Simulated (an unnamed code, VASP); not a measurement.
**Two plane-wave programs on Ta3WN2**

```xyz
6
Lattice="2.4874 1.4361 3.9878 -2.4874 1.4361 3.9878 0.0000 -2.8722 3.9878" Properties=species:S:1:pos:R:3 pbc="T T T"
Ta    1.2437    0.7180    1.9939
Ta    0.0000   -1.4361    1.9939
Ta   -1.2437    0.7180    1.9939
W     0.0000    0.0000    0.0000
N     0.0000    0.0000    4.5075
N     0.0000    0.0000    7.4558
```

Change from the starting cell: species swapped into the Hf2Al3Au type (R-3m, No. 166).

Alike in both runs: task single point; functional PBE; k mesh 6 × 6 × 6; occupations gaussian, width 0.1 eV; no spin polarisation.

|  | VASP | unnamed code |
| --- | --- | --- |
| version | VASP 6.6.1 | unnamed code |
| potentials or method | VASP PAW PBE potentials, release 64 (Ta_pv, W_sv, N) | scalar-relativistic, plane waves, PAW |
| plane-wave cutoff (eV) | 520 | 420 |
| valence electrons in the cell | 57 | 63 |

|  | VASP | unnamed code | unnamed code less VASP |
| --- | --- | --- | --- |
| gap on the k mesh at the Fermi level (eV) | none | none | - |
| rms of the force components (eV/Å) | 0.016 | 0.017 | +0.0008 |

Atom by atom the forces differ by 0.001 eV/Å (rms over components). A gap of «none» marks a metal or a gap that the smearing closes. VASP's potentials hold 57 valence electrons a cell and the unnamed code's 63, so a difference there can come from the potentials and not from the codes.

Neither program's run includes spin-orbit coupling.

Time and hardware:

- unnamed code: 9.1 s of wall time on 1 thread of an Intel Xeon at 2.5 GHz (Skylake/Cascade Lake), started by `dft run input.yaml --threads 1 --pin off --max-ram 2560MiB --backend cpu --events-out ev --progress --plain --runs-dir out`.

Each run was timed once on a shared host, so it is rough. A run may also have computed things that aren't shown. The unnamed code was a development build.
